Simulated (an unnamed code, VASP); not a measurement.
Ti: VASP beside the unnamed code

```xyz
6
Lattice="6.8848 0.0000 0.0015 -2.2949 10.2633 -0.0024 -1.9122 -1.7108 1.4006" Properties=species:S:1:pos:R:3 pbc="T T T"
Ti    2.0796    0.3196    0.0003
Ti    2.8445    7.1619   -0.0008
Ti    5.9045    3.7408    0.0005
Ti    2.5103    9.9437   -0.0012
Ti   -1.3146    6.5226   -0.0014
Ti    1.7453    3.1015   -0.0001
```

Alike in both runs: task single point; functional PBE; k mesh 5 × 4 × 24; occupations gaussian, width 0.1 eV; no spin polarisation.

|  | VASP | unnamed code |
| --- | --- | --- |
| version | VASP 6.6.1 | unnamed code |
| potentials or method | VASP PAW PBE potentials, release 64 (Ti_sv) | scalar-relativistic, plane waves, PAW |
| plane-wave cutoff (eV) | 500 | 420 |
| valence electrons in the cell | 72 | 72 |

The unnamed code gave:

| Quantity | Value |
| --- | --- |
| gap on the k mesh at the Fermi level (eV) | none |
| pressure (GPa) | 6.5 |
| traceless stress, the component that is largest in VASP (GPa) | 3.20 |

Q: Which values does VASP return?

A: gap on the k mesh at the Fermi level (eV): none; pressure (GPa): 6.1; traceless stress, the component that is largest in VASP (GPa): 3.20.

A gap of «none» marks a metal or a gap that the smearing closes. With one functional, cell and mesh, what is left measures potentials, basis and numerics.

Time and hardware:

- unnamed code: 4.7 s of wall time on 8 threads of an Intel Xeon 6975P-C (Granite Rapids), started by `dft run input.yaml --threads 8 --pin off --max-ram 28672MiB --backend cpu --events-out ev --progress --plain --runs-dir out`.

Each time is that of a single run on a shared host, so it is rough. A run may also have computed things that aren't shown. The unnamed code was a development build.
